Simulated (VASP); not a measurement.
# SiO2 (P4_12_12) in VASP: further runs

Runs on SiO2. Level: PBE. Tasks: single point.

All numbers are computed with VASP 6.6.1; they aren't measurements. Logs are shortened: lines on timing, memory, paths and dates and some standing lists are left out, and cuts for length are marked.

## (1) The cell of the first run

It takes space group P4_12_12 (No. 92, tetragonal). The conventional cell has a = 7.165 Å, b = 7.165 Å, c = 8.620 Å, α = 90.00°, β = 90.00°, γ = 90.00°. Si (site symmetry 2) has 4 O at 1.62 to 1.68 Å within 2.2 Å. Si (site symmetry 1) has 4 O at 1.61 to 1.66 Å within 2.1 Å. O (site symmetry 1) has 2 Si at 1.62 to 1.68 Å within 2.2 Å. Within 2.2 Å of O (site symmetry 1) lie 2 Si at 1.62 to 1.66 Å. O (site symmetry 1) has 2 Si at 1.61 to 1.62 Å within 2.1 Å.

## (2) Single point, PBE (x and y stretched by -4 %, then relaxed in part)

File INCAR:

```
SYSTEM = SiO2
  ALGO = Normal
  EDIFF = 1E-6
  ENCUT = 520
  GGA = PE
  ISIF = 2
  ISMEAR = -1
  LASPH = .True.
  LCHARG = .True.
  LELF = .True.
  LREAL = Auto
  LVHAR = .True.
  LWAVE = .False.
  NBANDS = 120
  NELM = 60
  PREC = Accurate
  SIGMA = 0.02
```

File KPOINTS:

```
k-points
0
Gamma
  3 3 3
  0 0 0
```

File POSCAR:

```
SiO2
1.0
    7.1654400000      0.0000000000      0.0000000000
    0.0000000000      7.1654400000      0.0000000000
    0.0000000000      0.0000000000      8.6200000000
Si O
12 24
Direct
    0.4554516941      0.4554516941      0.0000000000
    0.0445483059      0.9554516941      0.2500000000
    0.5445483059      0.5445483059      0.5000000000
    0.9554516941      0.0445483059      0.7500000000
    0.3499462962      0.1315963189      0.1575166909
    0.3684036811      0.8499462962      0.4075166909
    0.6500537038      0.8684036811      0.6575166909
    0.6315963189      0.1500537038      0.9075166909
    0.8499462962      0.3684036811      0.5924833091
    0.8684036811      0.6500537038      0.3424833091
    0.1500537038      0.6315963189      0.0924833091
    0.1315963189      0.3499462962      0.8424833091
    0.4177017772      0.3473817506      0.1702640713
    0.1526182494      0.9177017772      0.4202640713
    0.5822982228      0.6526182494      0.6702640713
    0.8473817506      0.0822982228      0.9202640713
    0.9177017772      0.1526182494      0.5797359287
    0.6526182494      0.5822982228      0.3297359287
    0.0822982228      0.8473817506      0.0797359287
    0.3473817506      0.4177017772      0.8297359287
    0.1247246910      0.1581331408      0.1980414716
    0.3418668592      0.6247246910      0.4480414716
    0.8752753090      0.8418668592      0.6980414716
    0.6581331408      0.3752753090     -0.0519585284
    0.6247246910      0.3418668592      0.5519585284
    0.8418668592      0.8752753090      0.3019585284
    0.3752753090      0.6581331408      1.0519585284
    0.1581331408      0.1247246910      0.8019585284
    0.4251086483     -0.0529656287      0.2443341023
    0.5529656287      0.9251086483      0.4943341023
    0.5748913517      1.0529656287      0.7443341023
    0.4470343713      0.0748913517     -0.0056658977
    0.9251086483      0.5529656287      0.5056658977
    1.0529656287      0.5748913517      0.2556658977
    0.0748913517      0.4470343713      1.0056658977
   -0.0529656287      0.4251086483      0.7556658977
```

Potentials or basis: VASP PAW PBE potentials, release 64 (Si, O).

Launch:

```bash
$ cat potpaw_PBE.64/Si/POTCAR potpaw_PBE.64/O/POTCAR > POTCAR
$ mpirun -np 1 vasp_std > vasp.out
```

OUTCAR:

```text
SYSTEM = SiO2
   EDIFF = 1E-6
   ENCUT = 520
   GGA = PE
   ISIF = 2
   ISMEAR = -1
   LASPH = .True.
   LREAL = Auto
   NELM = 60
   PREC = Accurate

 ion  position               nearest neighbor table
   1  0.455  0.455  0.000-  24 1.62  27 1.62  13 1.68  20 1.68   8 2.65  11 2.65   5 2.79  12 2.79

   2  0.045  0.955  0.250-  21 1.62  26 1.62  14 1.68  19 1.68   5 2.65  10 2.65   6 2.79  11 2.79

   3  0.545  0.545  0.500-  22 1.62  25 1.62  15 1.68  18 1.68   6 2.65   9 2.65   7 2.79  10 2.79

   4  0.955  0.045  0.750-  23 1.62  28 1.62  16 1.68  17 1.68   7 2.65  12 2.65   9 2.79   8 2.79

   5  0.350  0.132  0.158-  29 1.61  32 1.62  13 1.62  21 1.66   2 2.65   1 2.79   6 2.96   8 2.96

   6  0.368  0.850  0.408-  30 1.61  29 1.62  14 1.62  22 1.66   3 2.65   2 2.79   5 2.96   7 2.96

   7  0.650  0.868  0.658-  31 1.61  30 1.62  15 1.62  23 1.66   4 2.65   3 2.79   6 2.96   8 2.96

   8  0.632  0.150  0.908-  32 1.61  31 1.62  16 1.62  24 1.66   1 2.65   4 2.79   5 2.96   7 2.96

   9  0.850  0.368  0.592-  33 1.61  36 1.62  17 1.62  25 1.66   3 2.65   4 2.79  10 2.96  12 2.96

  10  0.868  0.650  0.342-  34 1.61  33 1.62  18 1.62  26 1.66   2 2.65   3 2.79   9 2.96  11 2.96

  11  0.150  0.632  0.092-  35 1.61  34 1.62  19 1.62  27 1.66   1 2.65   2 2.79  10 2.96  12 2.96

  12  0.132  0.350  0.842-  36 1.61  35 1.62  20 1.62  28 1.66   4 2.65   1 2.79   9 2.96  11 2.96

  13  0.418  0.347  0.170-   5 1.62   1 1.68
  14  0.153  0.918  0.420-   6 1.62   2 1.68
  15  0.582  0.653  0.670-   7 1.62   3 1.68
  16  0.847  0.082  0.920-   8 1.62   4 1.68
  17  0.918  0.153  0.580-   9 1.62   4 1.68
  18  0.653  0.582  0.330-  10 1.62   3 1.68
[... 16 lines left out ...]
  35  0.075  0.447  0.006-  11 1.61  12 1.62
  36  0.947  0.425  0.756-  12 1.61   9 1.62

  LATTYP: Found a simple tetragonal cell.
 ALAT       =     7.1654400000
 C/A-ratio  =     1.2029966059

  Lattice vectors:

 A1 = (   7.1654400000,   0.0000000000,   0.0000000000)
 A2 = (   0.0000000000,   7.1654400000,   0.0000000000)
 A3 = (   0.0000000000,   0.0000000000,   8.6200000000)

Analysis of symmetry for initial positions (statically):
=====================================================================
 Subroutine PRICEL returns:
 Original cell was already a primitive cell.

 Routine SETGRP: Setting up the symmetry group for a
 simple tetragonal supercell.

 Subroutine GETGRP returns: Found  8 space group operations
 (whereof  2 operations were pure point group operations)
 out of a pool of 16 trial point group operations.

The static configuration has the point symmetry C_2 .
 The point group associated with its full space group is D_4 .

Analysis of symmetry for dynamics (positions and initial velocities):
=====================================================================
 Subroutine PRICEL returns:
 Original cell was already a primitive cell.

 Routine SETGRP: Setting up the symmetry group for a
 simple tetragonal supercell.

 Subroutine GETGRP returns: Found  8 space group operations
 (whereof  2 operations were pure point group operations)
 out of a pool of 16 trial point group operations.

The dynamic configuration has the point symmetry C_2 .
 The point group associated with its full space group is D_4 .

 Subroutine INISYM returns: Found  8 space group operations
 (whereof  2 operations are pure point group operations),
 and found     1 'primitive' translations

----------------------------------------------------------------------------------------

                                     Primitive cell

  volume of cell :     442.5812

  direct lattice vectors                    reciprocal lattice vectors
     7.165440000  0.000000000  0.000000000     0.139558771  0.000000000  0.000000000
     0.000000000  7.165440000  0.000000000     0.000000000  0.139558771  0.000000000
     0.000000000  0.000000000  8.620000000     0.000000000  0.000000000  0.116009281

  length of vectors
     7.165440000  7.165440000  8.620000000     0.139558771  0.139558771  0.116009281

  position of ions in fractional coordinates (direct lattice)
     0.455451694  0.455451694  0.000000000
     0.044548306  0.955451694  0.250000000
     0.544548306  0.544548306  0.500000000
     0.955451694  0.044548306  0.750000000
     0.349946296  0.131596319  0.157516691
     0.368403681  0.849946296  0.407516691
[... 28 lines left out ...]
     0.074891352  0.447034371  0.005665898
     0.947034371  0.425108648  0.755665898

  ion indices of the primitive-cell ions
   primitive index   ion index
                 1           1
                 2           2
                 3           3
                 4           4
                 5           5
                 6           6
[... 28 lines left out ...]
                35          35
                36          36

----------------------------------------------------------------------------------------

 KPOINTS: k-points

Automatic generation of k-mesh.
 Grid dimensions read from file:
 generate k-points for:    3    3    3

 Generating k-lattice:

  Cartesian coordinates                     Fractional coordinates (reciprocal lattice)
     0.046519590  0.000000000  0.000000000     0.333333333  0.000000000  0.000000000
     0.000000000  0.046519590  0.000000000     0.000000000  0.333333333  0.000000000
     0.000000000  0.000000000  0.038669760     0.000000000  0.000000000  0.333333333

  Length of vectors
     0.046519590  0.046519590  0.038669760

  Shift w.r.t. Gamma in fractional coordinates (k-lattice)
     0.000000000  0.000000000  0.000000000

 Subroutine IBZKPT returns following result:
 ===========================================

 Found      6 irreducible k-points:

 Following reciprocal coordinates:
            Coordinates               Weight
  0.000000  0.000000  0.000000      1.000000
  0.333333  0.000000  0.000000      4.000000
  0.333333  0.333333  0.000000      4.000000
  0.000000  0.000000  0.333333      2.000000
  0.333333  0.000000  0.333333      8.000000
  0.333333  0.333333  0.333333      8.000000
   k-points           NKPTS =      6   k-points in BZ     NKDIM =      6   number of bands    NBANDS=    120
   number of dos      NEDOS =    301   number of ions     NIONS =     36
   total plane-waves  NPLWV = 186624
   dimension x,y,z NGX =    54 NGY =   54 NGZ =   64
   dimension x,y,z NGXF=   108 NGYF=  108 NGZF=  128
   ions per type =              12  24
   NGX,Y,Z   is equivalent  to a cutoff of  12.53, 12.53, 12.34 a.u.
   NGXF,Y,Z  is equivalent  to a cutoff of  25.06, 25.06, 24.69 a.u.
 SYSTEM =  SiO2
   PREC   = accura    normal or accurate (medium, high low for compatibility)
   ISTART =      0    job   : 0-new  1-cont  2-samecut
   ICHARG =      2    charge: 1-file 2-atom 10-const
   ISPIN  =      1    spin polarized calculation?
   LNONCOLLINEAR =      F non collinear calculations
   LSORBIT =      F    spin-orbit coupling
   LASPH  =      T    aspherical Exc in radial PAW
   ENCUT  =  520.0 eV  38.22 Ry    6.18 a.u.  13.32 13.32 16.03*2*pi/ulx,y,z
   NELM   =     60;   NELMIN=  2; NELMDL= -5     # of ELM steps
   EDIFF  = 0.1E-05   stopping-criterion for ELM
   LREAL  =      T    real-space projection
   EDIFFG = 0.1E-04   stopping-criterion for IOM
   NSW    =      0    number of steps for IOM
   IBRION =     -1    ionic relax: 0-MD 1-quasi-New 2-CG
   NFREE  =      0    steps in history (QN), initial steepest desc. (CG)
   ISIF   =      2    stress and relaxation
   ISYM   =      2    0-nonsym 1-usesym 2-fastsym
   POTIM  = 0.5000    time-step for ionic-motion
   TEBEG  =    0.0;   TEEND  =   0.0 temperature during run
   PSTRESS=    0.0 pullay stress
   NELECT =     192.0000    total number of electrons
   NUPDOWN=      -1.0000    fix difference up-down
   EMIN   =  10.00;   EMAX   =-10.00  energy-range for DOS
   EFERMI =   0.00;   METHOD = LEGACY
   ISMEAR =    -1;   SIGMA  =   0.02  broadening in eV -4-tet -1-fermi 0-gaus
   EFERMI_NEDOS =   21; number of points for ismear=-14 and -15
   IALGO  =     38    algorithm
   IMIX   =      4    mixing-type and parameters
     AMIX     =   0.40;   BMIX     =  1.00
     AMIX_MAG =   1.60;   BMIX_MAG =  1.00
  volume/ion in A,a.u.               =      12.29        82.96
  Fermi-wavevector in a.u.,A,eV,Ry     =   1.239303  2.341943 20.896813  1.535872
  Thomas-Fermi vector in A             =   2.373792
   LORBIT       =      0    0 simple, 1 ext, 2 COOP (PROOUT), +10 PAW based schemes
   GGA     = PE    functional components
   LHFCALC =     F    Hartree Fock is set to
   AEXX    =    0.0000 exact exchange contribution
   IVDW    =     0    specifies the selected vdW correction
   LEPSILON=     F    determine dielectric tensor
   LRPA    =     F    only Hartree local field effects (RPA)
 non-spin polarized calculation
  energy-cutoff  :      520.00
  volume of cell :      442.58
 maximum number of plane-waves:     11928
 NGX is ok and might be reduce to    54

 number of electron     191.9999987 magnetization

 Free energy of the ion-electron system (eV)
  ---------------------------------------------------
  ext. energy  EPLUGINS =         0.00000000
  ---------------------------------------------------
  free energy    TOTEN  =      -268.59093961 eV

  energy without entropy =     -268.59093961  energy(sigma->0) =     -268.59093961

 E-fermi :   2.0691     XC(G=0):  -9.2456

 val. band max:        1.5012156972   @ k =   0.3333   0.3333   0.0000
 cond. band min:       6.2376269414   @ k =   0.0000   0.0000   0.0000
 fundamental gap:      4.7364112442
 Fermi energy:         2.0690902985

 k-point     1 :       0.0000    0.0000    0.0000
  band No.  band energies     occupation
      1     -18.5872      2.00000
      2     -18.0116      2.00000
      3     -18.0116      2.00000
      4     -17.7830      2.00000
      5     -17.4560      2.00000
      6     -17.1952      2.00000
[... 100 lines left out ...]
    107       9.7621      0.00000
    108       9.8242      0.00000

 k-point     2 :       0.3333    0.0000    0.0000
  band No.  band energies     occupation
      1     -18.4836      2.00000
      2     -18.2252      2.00000
      3     -17.9163      2.00000
      4     -17.6759      2.00000
      5     -17.5980      2.00000
      6     -17.3424      2.00000
[... 100 lines left out ...]
    107       9.6590      0.00000
    108       9.8585      0.00000

 k-point     3 :       0.3333    0.3333    0.0000
  band No.  band energies     occupation
      1     -18.3858      2.00000
      2     -18.1915      2.00000
      3     -18.0421      2.00000
      4     -17.8586      2.00000
      5     -17.4419      2.00000
      6     -17.2600      2.00000
[... 100 lines left out ...]
    107       9.4198      0.00000
    108       9.5509      0.00000

 k-point     4 :       0.0000    0.0000    0.3333
  band No.  band energies     occupation
      1     -18.5123      2.00000
      2     -18.3037      2.00000
      3     -17.7190      2.00000
      4     -17.7063      2.00000
      5     -17.5193      2.00000
      6     -17.4928      2.00000
[... 100 lines left out ...]
    107       9.6264      0.00000
    108       9.7358      0.00000

 k-point     5 :       0.3333    0.0000    0.3333
  band No.  band energies     occupation
      1     -18.4243      2.00000
      2     -18.2901      2.00000
      3     -17.9184      2.00000
      4     -17.7913      2.00000
      5     -17.4672      2.00000
      6     -17.3242      2.00000
[... 100 lines left out ...]
    107       9.6738      0.00000
    108       9.6914      0.00000

 k-point     6 :       0.3333    0.3333    0.3333
  band No.  band energies     occupation
      1     -18.3356      2.00000
      2     -18.2300      2.00000
      3     -18.0272      2.00000
      4     -17.9273      2.00000
      5     -17.3729      2.00000
      6     -17.2655      2.00000
[... 100 lines left out ...]
    107       9.3968      0.00000
    108       9.4952      0.00000
 [bands above 108 left out]

------------------------ aborting loop because EDIFF is reached ----------------------------------------

  FORCE on cell =-STRESS in cart. coord.  units (eV):
  Direction    XX          YY          ZZ          XY          YZ          ZX
  --------------------------------------------------------------------------------------
  -------------------------------------------------------------------------------------
  Total       31.3713379     31.3713379     38.9350865     -0.0000000      0.0000000      0.0000000
  in kB      113.5666016    113.5666016    140.9479401     -0.0000000      0.0000000      0.0000000
  external PRESSURE =     122.6937144 kB  Pullay stress =       0.0000000 kB

 VOLUME and BASIS-vectors are now :
 -----------------------------------------------------------------------------
  energy-cutoff  :      520.00
  volume of cell :      442.58
      direct lattice vectors                 reciprocal lattice vectors
     7.165440000  0.000000000  0.000000000     0.139558771  0.000000000  0.000000000
     0.000000000  7.165440000  0.000000000     0.000000000  0.139558771  0.000000000
     0.000000000  0.000000000  8.620000000     0.000000000  0.000000000  0.116009281

 POSITION                                       TOTAL-FORCE (eV/Angst)
 -----------------------------------------------------------------------------------
      3.26351      3.26351      0.00000         0.030671      0.030671     -0.000000
      0.31921      6.84623      2.15500        -0.030671      0.030671     -0.000000
      3.90193      3.90193      4.31000        -0.030671     -0.030671     -0.000000
      6.84623      0.31921      6.46500         0.030671     -0.030671     -0.000000
      2.50752      0.94295      1.35779        -0.004059     -0.025774      0.006391
      2.63977      6.09024      3.51279         0.025774     -0.004059      0.006391
[... 28 lines left out ...]
      0.53663      3.20320      0.04884         0.018161      0.010686      0.010925
      6.78592      3.04609      6.51384         0.010686     -0.018161      0.010925
 -----------------------------------------------------------------------------------
    total drift:                                0.000000     -0.000000     -0.000000

  FREE ENERGIE OF THE ION-ELECTRON SYSTEM (eV)
  ---------------------------------------------------
  free  energy   TOTEN  =      -268.5909396113 eV

  energy  without entropy=     -268.5909396113  energy(sigma->0) =     -268.59093961
```

It took 3.9 min on 1 thread of AMD EPYC 9R45 (Zen 5), shared host; peak memory 0.49 GiB.

What came out:

```
Free energy            : -268.5909 eV
Pressure               : 12.3 GPa
Largest force          : 0.050 eV/Å
Band gap on the k mesh : 4.74 eV (least direct gap 4.78 eV)
```

Forces in eV/Å, atoms in the order of the input:
```
Si   0.031  0.031  0.000
Si  -0.031  0.031  0.000
Si  -0.031 -0.031  0.000
Si   0.031 -0.031  0.000
Si  -0.004 -0.026  0.006
Si   0.026 -0.004  0.006
Si   0.004  0.026  0.006
Si  -0.026  0.004  0.006
Si  -0.004  0.026 -0.006
Si   0.026  0.004 -0.006
Si   0.004 -0.026 -0.006
Si  -0.026 -0.004 -0.006
O    0.009  0.038  0.021
O   -0.038  0.009  0.021
O   -0.009 -0.038  0.021
O    0.038 -0.009  0.021
O    0.009 -0.038 -0.021
O   -0.038 -0.009 -0.021
O   -0.009  0.038 -0.021
O    0.038  0.009 -0.021
O   -0.014  0.045 -0.014
O   -0.045 -0.014 -0.014
O    0.014 -0.045 -0.014
O    0.045  0.014 -0.014
O   -0.014 -0.045  0.014
O   -0.045  0.014  0.014
O    0.014  0.045  0.014
O    0.045 -0.014  0.014
O   -0.018  0.011 -0.011
O   -0.011 -0.018 -0.011
O    0.018 -0.011 -0.011
O    0.011  0.018 -0.011
O   -0.018 -0.011  0.011
O   -0.011  0.018  0.011
O    0.018  0.011  0.011
O    0.011 -0.018  0.011
```

Caveat: the cell differs from its parent crystal (x and y stretched by -4 %, then relaxed in part); the cell stands under pressure. A k mesh can miss the band edges.

(Part 1 of 2 ends here.)
